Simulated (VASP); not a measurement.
# AlIn3Sb4 (I-42m) in VASP: single point with PBE

Aim: the single point of AlIn3Sb4 with PBE.

Program: VASP 6.6.1. These are calculated values, not measurements. Logs are shortened: lines on timing, memory, paths and dates and some standing lists are left out, and cuts for length are marked.

**1. The cell of the first run**

The structure is tetragonal, space group I-42m (No. 121). The conventional cell has a = 6.527 Å, b = 6.527 Å, c = 13.050 Å, α = 90.00°, β = 90.00°, γ = 90.00°. Al (site symmetry -42m) has 4 Sb at 2.71 Å within 3.6 Å. In (site symmetry -4) has 4 Sb at 2.86 Å within 3.8 Å. Within 3.8 Å of In (site symmetry -42m) lie 4 Sb at 2.88 Å. Sb (site symmetry m) has 1 Al at 2.71 Å and 3 In at 2.86 to 2.88 Å within 3.6 Å.

**2. Single point, PBE**

The input, INCAR:

```
PREC = Accurate
ENCUT = 520
EDIFF = 1E-6
ISMEAR = 0
SIGMA = 0.1
LREAL = F
LASPH = T
NELM = 80
ALGO = Fast
ISIF = 2
LWAVE = F
LCHARG = F
GGA = PE
NBANDS = 41
```

The input, KPOINTS:

```
Automatic mesh
0
Gamma
  8 8 8
```

The input, POSCAR:

```
AlIn3Sb4
1.0
   -3.2634036463      3.2634036463      6.5252008410
    3.2634036463     -3.2634036463      6.5252008410
    3.2634036463      3.2634036463     -6.5252008410
Al In Sb
1 3 4
Direct
    0.0000000000      0.0000000000      0.0000000000
    0.7500000000      0.2500000000      0.5000000000
    0.5000000000      0.5000000000      0.0000000000
    0.2500000000      0.7500000000      0.5000000000
    0.3595960242      0.3595960242      0.4779688439
    0.1183728197      0.6404039758      0.0000000000
    0.8816271803      0.8816271803      0.5220311561
    0.6404039758      0.1183728197      0.0000000000
```

Potentials or basis: VASP PAW PBE potentials, release 64 (Al, In_d, Sb).

The run is started by

```bash
$ cat potpaw_PBE.64/Al/POTCAR potpaw_PBE.64/In_d/POTCAR potpaw_PBE.64/Sb/POTCAR > POTCAR
$ mpirun -np 1 vasp_std > vasp.out
```

OUTCAR:

```text
PREC = Accurate
   ENCUT = 520
   EDIFF = 1E-6
   ISMEAR = 0
   LREAL = F
   LASPH = T
   NELM = 80
   ISIF = 2
   GGA = PE

 ion  position               nearest neighbor table
   1  0.000  0.000  0.000-   5 2.71   6 2.71   7 2.71   8 2.71
   2  0.750  0.250  0.500-   6 2.86   7 2.86   8 2.86   5 2.86
   3  0.500  0.500  0.000-   7 2.88   6 2.88   8 2.88   5 2.88
   4  0.250  0.750  0.500-   7 2.86   8 2.86   6 2.86   5 2.86
   5  0.360  0.360  0.478-   1 2.71   2 2.86   4 2.86   3 2.88
   6  0.118  0.640  0.000-   1 2.71   4 2.86   2 2.86   3 2.88
   7  0.882  0.882  0.522-   1 2.71   2 2.86   4 2.86   3 2.88
   8  0.640  0.118  0.000-   1 2.71   2 2.86   4 2.86   3 2.88

  LATTYP: Found a body centered tetragonal cell.
 ALAT       =     6.5268072926
 C/A-ratio  =     1.9995077374

  Lattice vectors:

 A1 = (  -3.2634036463,   3.2634036463,   6.5252008410)
 A2 = (   3.2634036463,  -3.2634036463,   6.5252008410)
 A3 = (   3.2634036463,   3.2634036463,  -6.5252008410)

Analysis of symmetry for initial positions (statically):
=====================================================================
 Subroutine PRICEL returns:
 Original cell was already a primitive cell.

 Routine SETGRP: Setting up the symmetry group for a
 body centered tetragonal supercell.

 Subroutine GETGRP returns: Found  8 space group operations
 (whereof  8 operations were pure point group operations)
 out of a pool of 16 trial point group operations.

The static configuration has the point symmetry D_2d.

Analysis of symmetry for dynamics (positions and initial velocities):
=====================================================================
 Subroutine PRICEL returns:
 Original cell was already a primitive cell.

 Routine SETGRP: Setting up the symmetry group for a
 body centered tetragonal supercell.

 Subroutine GETGRP returns: Found  8 space group operations
 (whereof  8 operations were pure point group operations)
 out of a pool of 16 trial point group operations.

The dynamic configuration has the point symmetry D_2d.

 Subroutine INISYM returns: Found  8 space group operations
 (whereof  8 operations are pure point group operations),
 and found     1 'primitive' translations

----------------------------------------------------------------------------------------

                                     Primitive cell

  volume of cell :     277.9684

  direct lattice vectors                    reciprocal lattice vectors
    -3.263403646  3.263403646  6.525200841     0.000000000  0.153214268  0.076625994
     3.263403646 -3.263403646  6.525200841     0.153214268  0.000000000  0.076625994
     3.263403646  3.263403646 -6.525200841     0.153214268  0.153214268  0.000000000

  length of vectors
     7.992362150  7.992362150  7.992362150     0.171307194  0.171307194  0.216677695

  position of ions in fractional coordinates (direct lattice)
     0.000000000  0.000000000  0.000000000
     0.750000000  0.250000000  0.500000000
     0.500000000  0.500000000  0.000000000
     0.250000000  0.750000000  0.500000000
     0.359596024  0.359596024  0.477968844
     0.118372820  0.640403976  0.000000000
     0.881627180  0.881627180  0.522031156
     0.640403976  0.118372820  0.000000000

  ion indices of the primitive-cell ions
   primitive index   ion index
                 1           1
                 2           2
                 3           3
                 4           4
                 5           5
                 6           6
                 7           7
                 8           8

----------------------------------------------------------------------------------------

 KPOINTS: Automatic mesh

Automatic generation of k-mesh.
 Grid dimensions read from file:
 generate k-points for:    8    8    8

 Generating k-lattice:

  Cartesian coordinates                     Fractional coordinates (reciprocal lattice)
     0.000000000  0.019151783  0.009578249     0.125000000  0.000000000  0.000000000
     0.019151783  0.000000000  0.009578249     0.000000000  0.125000000  0.000000000
     0.019151783  0.019151783  0.000000000     0.000000000  0.000000000  0.125000000

  Length of vectors
     0.021413399  0.021413399  0.027084712

  Shift w.r.t. Gamma in fractional coordinates (k-lattice)
     0.000000000  0.000000000  0.000000000

 Subroutine IBZKPT returns following result:
 ===========================================

 Found     59 irreducible k-points:

 Following reciprocal coordinates:
            Coordinates               Weight
  0.000000  0.000000  0.000000      1.000000
  0.125000  0.000000 -0.000000      8.000000
  0.250000  0.000000 -0.000000      8.000000
  0.375000  0.000000  0.000000      8.000000
  0.500000  0.000000 -0.000000      4.000000
  0.125000  0.125000 -0.000000      8.000000
[... 16 lines left out ...]
  0.250000  0.125000  0.125000     16.000000
  0.375000  0.125000  0.125000      8.000000
 [... further k-points ...]
   k-points           NKPTS =     59   k-points in BZ     NKDIM =     59   number of bands    NBANDS=     41
   number of dos      NEDOS =    301   number of ions     NIONS =      8
   total plane-waves  NPLWV = 216000
   dimension x,y,z NGX =    60 NGY =   60 NGZ =   60
   dimension x,y,z NGXF=   120 NGYF=  120 NGZF=  120
   ions per type =               1   3   4
   NGX,Y,Z   is equivalent  to a cutoff of  12.48, 12.48, 12.48 a.u.
   NGXF,Y,Z  is equivalent  to a cutoff of  24.96, 24.96, 24.96 a.u.
 SYSTEM =  unknown system
   PREC   = accura    normal or accurate (medium, high low for compatibility)
   ISTART =      0    job   : 0-new  1-cont  2-samecut
   ICHARG =      2    charge: 1-file 2-atom 10-const
   ISPIN  =      1    spin polarized calculation?
   LNONCOLLINEAR =      F non collinear calculations
   LSORBIT =      F    spin-orbit coupling
   LASPH  =      T    aspherical Exc in radial PAW
   ENCUT  =  520.0 eV  38.22 Ry    6.18 a.u.  14.86 14.86 14.86*2*pi/ulx,y,z
   NELM   =     80;   NELMIN=  2; NELMDL= -5     # of ELM steps
   EDIFF  = 0.1E-05   stopping-criterion for ELM
   LREAL  =      F    real-space projection
   EDIFFG = 0.1E-04   stopping-criterion for IOM
   NSW    =      0    number of steps for IOM
   IBRION =     -1    ionic relax: 0-MD 1-quasi-New 2-CG
   NFREE  =      0    steps in history (QN), initial steepest desc. (CG)
   ISIF   =      2    stress and relaxation
   ISYM   =      2    0-nonsym 1-usesym 2-fastsym
   POTIM  = 0.5000    time-step for ionic-motion
   TEBEG  =    0.0;   TEEND  =   0.0 temperature during run
   PSTRESS=    0.0 pullay stress
   NELECT =      62.0000    total number of electrons
   NUPDOWN=      -1.0000    fix difference up-down
   EMIN   =  10.00;   EMAX   =-10.00  energy-range for DOS
   EFERMI =   0.00;   METHOD = LEGACY
   ISMEAR =     0;   SIGMA  =   0.10  broadening in eV -4-tet -1-fermi 0-gaus
   EFERMI_NEDOS =   21; number of points for ismear=-14 and -15
   IALGO  =     68    algorithm
   IMIX   =      4    mixing-type and parameters
     AMIX     =   0.40;   BMIX     =  1.00
     AMIX_MAG =   1.60;   BMIX_MAG =  1.00
  volume/ion in A,a.u.               =      34.75       234.48
  Fermi-wavevector in a.u.,A,eV,Ry     =   0.992827  1.876171 13.411336  0.985705
  Thomas-Fermi vector in A             =   2.124666
   LORBIT       =      0    0 simple, 1 ext, 2 COOP (PROOUT), +10 PAW based schemes
   GGA     = PE    functional components
   LHFCALC =     F    Hartree Fock is set to
   AEXX    =    0.0000 exact exchange contribution
   IVDW    =     0    specifies the selected vdW correction
   LEPSILON=     F    determine dielectric tensor
   LRPA    =     F    only Hartree local field effects (RPA)
 non-spin polarized calculation
 RMM-DIIS sequential band-by-band and
 Gauss-broadening in eV      SIGMA  =   0.10
  energy-cutoff  :      520.00
  volume of cell :      277.97
 maximum number of plane-waves:      7521
   NGX = 29   NGY = 29   NGZ = 29

 number of electron      62.0000007 magnetization

 Free energy of the ion-electron system (eV)
  ---------------------------------------------------
  ext. energy  EPLUGINS =         0.00000000
  ---------------------------------------------------
  free energy    TOTEN  =       -29.04795334 eV

  energy without entropy =      -29.04747397  energy(sigma->0) =      -29.04771366

 E-fermi :   4.4736     XC(G=0):  -8.4342

 val. band max:        4.4216416889   @ k =   0.0000   0.0000   0.0000
 cond. band min:       4.9448157005   @ k =   0.5000   0.5000  -0.0000
 fundamental gap:      0.5231740116
 Fermi energy:         4.4735901183

 k-point     1 :       0.0000    0.0000    0.0000
  band No.  band energies     occupation
      1     -10.0501      2.00000
      2     -10.0463      2.00000
      3     -10.0463      2.00000
      4     -10.0030      2.00000
      5      -9.9940      2.00000
      6      -9.9940      2.00000
[... 33 lines left out ...]
     40       8.4258      0.00000
     41       8.4408      0.00000

 k-point     2 :       0.1250    0.0000   -0.0000
  band No.  band energies     occupation
      1     -10.0490      2.00000
      2     -10.0463      2.00000
      3     -10.0454      2.00000
      4     -10.0031      2.00000
      5      -9.9947      2.00000
      6      -9.9929      2.00000
[... 33 lines left out ...]
     40       8.0638      0.00000
     41       8.5886      0.00000

 k-point     3 :       0.2500    0.0000   -0.0000
  band No.  band energies     occupation
      1     -10.0475      2.00000
      2     -10.0448      2.00000
      3     -10.0433      2.00000
      4     -10.0035      2.00000
      5      -9.9959      2.00000
      6      -9.9904      2.00000
[... 33 lines left out ...]
     40       8.3476      0.00000
     41       8.9122      0.00000

 k-point     4 :       0.3750    0.0000    0.0000
  band No.  band energies     occupation
      1     -10.0475      2.00000
      2     -10.0413      2.00000
      3     -10.0410      2.00000
      4     -10.0054      2.00000
      5      -9.9953      2.00000
      6      -9.9885      2.00000
[... 825 lines left out ...]
     40       8.3490      0.00000
     41       8.7246      0.00000

 k-point    23 :       0.2500    0.1250    0.1250
  band No.  band energies     occupation
      1     -10.0482      2.00000
      2     -10.0386      2.00000
      3     -10.0379      2.00000
      4     -10.0087      2.00000
      5      -9.9946      2.00000
      6      -9.9884      2.00000
[... 33 lines left out ...]
     40       8.5234      0.00000
     41       9.0957      0.00000

 k-point    24 :       0.3750    0.1250    0.1250
  band No.  band energies     occupation
      1     -10.0482      2.00000
      2     -10.0376      2.00000
      3     -10.0365      2.00000
      4     -10.0105      2.00000
      5      -9.9934      2.00000
      6      -9.9887      2.00000
[... 33 lines left out ...]
     40       8.7866      0.00000
     41       8.9585      0.00000

 [... further k-points ...]
[... 5 lines left out ...]
  --------------------------------------------------------------------------------------
  -------------------------------------------------------------------------------------
  Total        0.1337674      0.1337674      0.1195271      0.0000000      0.0000000      0.0000000
  in kB        0.7710196      0.7710196      0.6889402      0.0000000      0.0000000      0.0000000
  external PRESSURE =       0.7436598 kB  Pullay stress =       0.0000000 kB

 VOLUME and BASIS-vectors are now :
 -----------------------------------------------------------------------------
  energy-cutoff  :      520.00
  volume of cell :      277.97
      direct lattice vectors                 reciprocal lattice vectors
    -3.263403646  3.263403646  6.525200841     0.000000000  0.153214268  0.076625994
     3.263403646 -3.263403646  6.525200841     0.153214268  0.000000000  0.076625994
     3.263403646  3.263403646 -6.525200841     0.153214268  0.153214268  0.000000000

 POSITION                                       TOTAL-FORCE (eV/Angst)
 -----------------------------------------------------------------------------------
      0.00000      0.00000      0.00000        -0.000000      0.000000     -0.000000
      0.00000      3.26340      3.26260        -0.000000      0.000000     -0.000000
      0.00000      0.00000      6.52520        -0.000000      0.000000     -0.000000
      3.26340      0.00000      3.26260        -0.000000      0.000000     -0.000000
      1.55981      1.55981      1.57403         0.007784      0.007784      0.007832
      1.70360     -1.70360      4.95117        -0.007784      0.007784     -0.007832
      1.70360      1.70360      8.09923        -0.007784     -0.007784      0.007832
     -1.70360      1.70360      4.95117         0.007784     -0.007784     -0.007832
 -----------------------------------------------------------------------------------
    total drift:                               -0.000000     -0.000000      0.000002

  FREE ENERGIE OF THE ION-ELECTRON SYSTEM (eV)
  ---------------------------------------------------
  free  energy   TOTEN  =       -29.0479533440 eV

  energy  without entropy=      -29.0474739740  energy(sigma->0) =      -29.04771366
```

Run time: 40 min. Hardware: 1 thread of Oxide Virtual Turin-like, shared host; peak memory 0.84 GiB.

What came out:

```yaml
Free_energy: -29.0480 eV
Pressure: 0.1 GPa
Largest_force: 0.014 eV/Å
Band_gap_on_the_k_mesh: zero (filled and empty bands touch)
```

Forces on the atoms (eV/Å):
```
Al   0.000  0.000  0.000
In   0.000  0.000  0.000
In   0.000  0.000  0.000
In   0.000  0.000  0.000
Sb   0.008  0.008  0.008
Sb  -0.008  0.008 -0.008
Sb  -0.008 -0.008  0.008
Sb   0.008 -0.008 -0.008
```

Caveat: semilocal functionals underestimate gaps, and a narrow one can read as zero; spin-orbit coupling is left out, which moves the levels of the heavy elements.

The gap in the log of VASP goes by the Fermi energy; the results here count the filled bands.